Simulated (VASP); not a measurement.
# SnSe (Pnma) in VASP: notebook

Runs on SnSe. Level: PBE. Tasks: single point.

Everything below comes from runs of VASP 6.6.1. Logs are shortened: lines on timing, memory, paths and dates and some standing lists are left out, and cuts for length are marked.

### 1 The cell of the first run

Symmetry: Pnma, No. 62, orthorhombic system. The conventional cell has a = 11.387 Å, b = 4.006 Å, c = 4.547 Å, α = 90.00°, β = 90.00°, γ = 90.00°. Sn (site symmetry m) has 6 Se at 2.74 to 3.42 Å and 2 Sn at 3.46 Å within 3.6 Å. Se (site symmetry m) has 6 Sn at 2.74 to 3.42 Å within 3.6 Å.

### 2 Single point, PBE (strain -3.0%)

File INCAR:

```
SYSTEM = SnSe
PREC = Accurate ; ENCUT = 500
EDIFF = 1E-6 ; ISMEAR = -1
SIGMA = 0.02 ; LREAL = .FALSE.
LASPH = .TRUE. ; NELM = 120
ALGO = Normal ; ISIF = 2
LWAVE = .FALSE. ; LCHARG = .FALSE.
GGA = PE ; NBANDS = 50
GGA_COMPAT = .FALSE.
```

File KPOINTS:

```
regular mesh
0
G
  2 6 6
  0 0 0
```

File POSCAR:

```
SnSe
1.0
   11.3870801901      0.0000000000      0.0000000000
    0.0000000000      4.0055896119      0.0000000000
    0.0000000000      0.0000000000      4.5474405905
Sn Se
4 4
Direct
    0.6154920993      0.7500000000      0.3875444783
    0.8845079007      0.2500000000      0.8875444783
    0.3845079007      0.2500000000      0.6124555217
    0.1154920993      0.7500000000      0.1124555217
    0.1461178376      0.2500000000      0.5168855902
    0.6461178376      0.2500000000      0.9831144098
    0.3538821624      0.7500000000      0.0168855902
    0.8538821624      0.7500000000      0.4831144098
```

Potentials or basis: VASP PAW PBE potentials, release 64 (Sn_d, Se).

Command:

```sh
> cat potpaw_PBE.64/Sn_d/POTCAR potpaw_PBE.64/Se/POTCAR > POTCAR
> mpirun -np 1 vasp_std > vasp.out
```

OUTCAR:

```text
SYSTEM = SnSe
   PREC = Accurate
   ENCUT = 500
   EDIFF = 1E-6
   ISMEAR = -1
   LREAL = .FALSE.
   LASPH = .TRUE.
   NELM = 120
   ISIF = 2
   GGA = PE

 ion  position               nearest neighbor table
   1  0.615  0.750  0.388-   6 2.74   6 2.74   8 2.75   3 3.46   3 3.46
   2  0.885  0.250  0.888-   8 2.74   8 2.74   6 2.75   4 3.46   4 3.46
   3  0.385  0.250  0.612-   7 2.74   7 2.74   5 2.75   1 3.46   1 3.46
   4  0.115  0.750  0.112-   5 2.74   5 2.74   7 2.75   2 3.46   2 3.46
   5  0.146  0.250  0.517-   4 2.74   4 2.74   3 2.75
   6  0.646  0.250  0.983-   1 2.74   1 2.74   2 2.75
   7  0.354  0.750  0.017-   3 2.74   3 2.74   4 2.75
   8  0.854  0.750  0.483-   2 2.74   2 2.74   1 2.75

  LATTYP: Found a simple orthorhombic cell.
 ALAT       =     4.0055896119
 B/A-ratio  =     1.1352737128
 C/A-ratio  =     2.8427975138

  Lattice vectors:

 A1 = (   0.0000000000,   4.0055896119,   0.0000000000)
 A2 = (   0.0000000000,   0.0000000000,   4.5474405905)
 A3 = (  11.3870801901,   0.0000000000,   0.0000000000)

Analysis of symmetry for initial positions (statically):
=====================================================================
 Subroutine PRICEL returns:
 Original cell was already a primitive cell.

 Routine SETGRP: Setting up the symmetry group for a
 simple orthorhombic supercell.

 Subroutine GETGRP returns: Found  8 space group operations
 (whereof  2 operations were pure point group operations)
 out of a pool of  8 trial point group operations.

The static configuration has the point symmetry S_2 .
 The point group associated with its full space group is D_2h.

Analysis of symmetry for dynamics (positions and initial velocities):
=====================================================================
 Subroutine PRICEL returns:
 Original cell was already a primitive cell.

 Routine SETGRP: Setting up the symmetry group for a
 simple orthorhombic supercell.

 Subroutine GETGRP returns: Found  8 space group operations
 (whereof  2 operations were pure point group operations)
 out of a pool of  8 trial point group operations.

The dynamic configuration has the point symmetry S_2 .
 The point group associated with its full space group is D_2h.

 Subroutine INISYM returns: Found  8 space group operations
 (whereof  2 operations are pure point group operations),
 and found     1 'primitive' translations

[... 104 lines left out ...]
   ENCUT  =  500.0 eV  36.75 Ry    6.06 a.u.  20.76  7.30  8.29*2*pi/ulx,y,z
   NELM   =    120;   NELMIN=  2; NELMDL= -5     # of ELM steps
   EDIFF  = 0.1E-05   stopping-criterion for ELM
   LREAL  =      F    real-space projection
   EDIFFG = 0.1E-04   stopping-criterion for IOM
   NSW    =      0    number of steps for IOM
   IBRION =     -1    ionic relax: 0-MD 1-quasi-New 2-CG
   NFREE  =      0    steps in history (QN), initial steepest desc. (CG)
   ISIF   =      2    stress and relaxation
   ISYM   =      2    0-nonsym 1-usesym 2-fastsym
   POTIM  = 0.5000    time-step for ionic-motion
   TEBEG  =    0.0;   TEEND  =   0.0 temperature during run
   PSTRESS=    0.0 pullay stress
   NELECT =      80.0000    total number of electrons
   NUPDOWN=      -1.0000    fix difference up-down
   EMIN   =  10.00;   EMAX   =-10.00  energy-range for DOS
   EFERMI =   0.00;   METHOD = LEGACY
   ISMEAR =    -1;   SIGMA  =   0.02  broadening in eV -4-tet -1-fermi 0-gaus
   EFERMI_NEDOS =   21; number of points for ismear=-14 and -15
   IALGO  =     38    algorithm
   IMIX   =      4    mixing-type and parameters
     AMIX     =   0.40;   BMIX     =  1.00
     AMIX_MAG =   1.60;   BMIX_MAG =  1.00
  volume/ion in A,a.u.               =      25.93       174.97
  Fermi-wavevector in a.u.,A,eV,Ry     =   1.191671  2.251931 19.321344  1.420079
  Thomas-Fermi vector in A             =   2.327727
   LORBIT       =      0    0 simple, 1 ext, 2 COOP (PROOUT), +10 PAW based schemes
   GGA     = PE    functional components
   LHFCALC =     F    Hartree Fock is set to
   AEXX    =    0.0000 exact exchange contribution
   IVDW    =     0    specifies the selected vdW correction
   LEPSILON=     F    determine dielectric tensor
   LRPA    =     F    only Hartree local field effects (RPA)
 non-spin polarized calculation
  energy-cutoff  :      500.00
  volume of cell :      207.42
 maximum number of plane-waves:      5306
 NGX is ok and might be reduce to    84

 number of electron      80.0000021 magnetization

 Free energy of the ion-electron system (eV)
  ---------------------------------------------------
  ext. energy  EPLUGINS =         0.00000000
  ---------------------------------------------------
  free energy    TOTEN  =       -32.61338826 eV

  energy without entropy =      -32.61338741  energy(sigma->0) =      -32.61338784

 E-fermi :   6.0433     XC(G=0):  -9.8292

 val. band max:        5.8342443358   @ k =   0.0000   0.0000   0.3333
 cond. band min:       6.2494691620   @ k =   0.0000   0.3333   0.0000
 fundamental gap:      0.4152248261
 Fermi energy:         6.0433038395

 k-point     1 :       0.0000    0.0000    0.0000
  band No.  band energies     occupation
      1     -15.5934      2.00000
      2     -15.5750      2.00000
      3     -15.5723      2.00000
      4     -15.5626      2.00000
      5     -15.5601      2.00000
      6     -15.5568      2.00000
[... 1261 lines left out ...]
     49      11.4933      0.00000
     50      11.4933      0.00000

 [... further k-points ...]
[... 5 lines left out ...]
  --------------------------------------------------------------------------------------
  -------------------------------------------------------------------------------------
  Total        5.1073027      6.8676664      4.6817835      0.0000000     -0.0000000      0.0000000
  in kB       39.4508453     53.0485978     36.1639649      0.0000000     -0.0000000      0.0000000
  external PRESSURE =      42.8878027 kB  Pullay stress =       0.0000000 kB

 VOLUME and BASIS-vectors are now :
 -----------------------------------------------------------------------------
  energy-cutoff  :      500.00
  volume of cell :      207.42
      direct lattice vectors                 reciprocal lattice vectors
    11.387080190  0.000000000  0.000000000     0.087818825  0.000000000  0.000000000
     0.000000000  4.005589612  0.000000000     0.000000000  0.249651137  0.000000000
     0.000000000  0.000000000  4.547440590     0.000000000  0.000000000  0.219903917

 POSITION                                       TOTAL-FORCE (eV/Angst)
 -----------------------------------------------------------------------------------
      7.00866      3.00419      1.76234        -0.173076      0.000000      0.183430
     10.07196      1.00140      4.03606         0.173076     -0.000000      0.183430
      4.37842      1.00140      2.78511         0.173076     -0.000000     -0.183430
      1.31512      3.00419      0.51138        -0.173076      0.000000     -0.183430
      1.66386      1.00140      2.35051        -0.138758      0.000000      0.198211
      7.35740      1.00140      4.47065        -0.138758     -0.000000     -0.198211
      4.02968      3.00419      0.07679         0.138758     -0.000000      0.198211
      9.72322      3.00419      2.19693         0.138758     -0.000000     -0.198211
 -----------------------------------------------------------------------------------
    total drift:                                0.000000     -0.000000      0.000000

  FREE ENERGIE OF THE ION-ELECTRON SYSTEM (eV)
  ---------------------------------------------------
  free  energy   TOTEN  =       -32.6133882642 eV

  energy  without entropy=      -32.6133874080  energy(sigma->0) =      -32.61338784
```

Run time: 3.6 min. Hardware: 1 thread of Oxide Virtual Turin-like, shared host; peak memory 0.39 GiB.

What came out:

* Free energy: -32.6134 eV
* Pressure: 4.3 GPa
* Largest force: 0.252 eV/Å
* Band gap on the k mesh: 0.42 eV (least direct gap 0.80 eV)

Forces in eV/Å, atoms in the order of the input:
```
Sn  -0.173  0.000  0.183
Sn   0.173  0.000  0.183
Sn   0.173  0.000 -0.183
Sn  -0.173  0.000 -0.183
Se  -0.139  0.000  0.198
Se  -0.139  0.000 -0.198
Se   0.139  0.000  0.198
Se   0.139  0.000 -0.198
```

Caveat: the cell differs from its parent crystal (strain -3.0%); the cell stands under pressure; semilocal functionals underestimate gaps, and a narrow one can read as zero; spin-orbit coupling is left out, which moves the levels of the heavy elements.

### 3 Single point, PBE (strain -1.0%)

File INCAR:

```
ALGO = Normal ; EDIFF = 1E-6
ENCUT = 500 ; GGA = PE
GGA_COMPAT = F ; ISIF = 2
ISMEAR = -1 ; LASPH = T
LCHARG = F ; LREAL = F
LWAVE = F ; NBANDS = 50
NELM = 120 ; PREC = Accurate
SIGMA = 0.02
```

File KPOINTS:

```
k-points
0
Gamma
  2 6 6
```

File POSCAR:

```
SnSe
1.0
   11.6218653487      0.0000000000      0.0000000000
    0.0000000000      4.0881790884      0.0000000000
    0.0000000000      0.0000000000      4.6412022522
Sn Se
4 4
Direct
    0.6190776149      0.7500000000      0.3809678034
    0.8809223851      0.2500000000      0.8809678034
    0.3809223851      0.2500000000      0.6190321966
    0.1190776149      0.7500000000      0.1190321966
    0.1475663010      0.2500000000      0.5124209738
    0.6475663010      0.2500000000      0.9875790262
    0.3524336990      0.7500000000      0.0124209738
    0.8524336990      0.7500000000      0.4875790262
```

Potentials or basis: VASP PAW PBE potentials, release 64 (Sn_d, Se).

Command:

```sh
> cat potpaw_PBE.64/Sn_d/POTCAR potpaw_PBE.64/Se/POTCAR > POTCAR
> mpirun -np 1 vasp_std > vasp.out
```

Wall time 4.1 min (1 thread of Oxide Virtual Turin-like, shared host); peak memory 0.41 GiB.

It converged, with:

```
Free energy            : -32.7919 eV
Pressure               : 2.0 GPa
Largest force          : 0.252 eV/Å
Band gap on the k mesh : 0.64 eV (least direct gap 0.97 eV)
```

Forces in eV/Å, atoms in the order of the input:
```
Sn  -0.181  0.000  0.175
Sn   0.181  0.000  0.175
Sn   0.181  0.000 -0.175
Sn  -0.181  0.000 -0.175
Se  -0.131  0.000  0.185
Se  -0.131  0.000 -0.185
Se   0.131  0.000  0.185
Se   0.131  0.000 -0.185
```

Stress tensor (GPa, compression positive):
```
1.87 0.00 0.00
0.00 2.49 0.00
0.00 0.00 1.68
```

Levels at points of the mesh, in eV from the valence-band top:
| k point | band 36 | band 37 | band 38 | band 39 | band 40 | band 41 | band 42 | band 43 | band 44 | band 45 |
| --- | --- | --- | --- | --- | --- | --- | --- | --- | --- | --- |
| (0.00, 0.00, 0.00) | -1.86 | -1.42 | -0.98 | -0.73 | -0.24 | 0.86 | 2.72 | 2.77 | 2.88 | 3.12 |
| (0.50, 0.00, 0.00) | -2.01 | -1.65 | -1.65 | -0.45 | -0.45 | 2.47 | 2.47 | 2.56 | 2.56 | 3.72 |
| (0.00, 0.50, 0.00) | -1.79 | -1.05 | -1.05 | -0.98 | -0.98 | 1.15 | 1.15 | 1.25 | 1.25 | 1.96 |
| (0.50, 0.50, 0.00) | -2.13 | -1.19 | -1.19 | -1.19 | -1.19 | 1.45 | 1.45 | 1.45 | 1.45 | 2.33 |
| (0.00, 0.00, 0.50) | -1.37 | -0.86 | -0.86 | -0.10 | -0.10 | 1.39 | 1.39 | 1.88 | 1.88 | 2.23 |
| (0.50, 0.00, 0.50) | -1.75 | -0.53 | -0.53 | -0.12 | -0.12 | 1.40 | 1.40 | 1.88 | 1.88 | 2.27 |
| (0.00, 0.50, 0.50) | -3.03 | -2.09 | -2.09 | -1.27 | -1.27 | 2.67 | 2.67 | 2.94 | 2.94 | 4.53 |
| (0.50, 0.50, 0.50) | -3.56 | -1.39 | -1.39 | -1.39 | -1.39 | 2.49 | 2.49 | 2.49 | 2.49 | 4.48 |

Caveat: the cell differs from its parent crystal (strain -1.0%); semilocal functionals underestimate gaps, and a narrow one can read as zero; spin-orbit coupling is left out, which moves the levels of the heavy elements. A k mesh can miss the band edges.
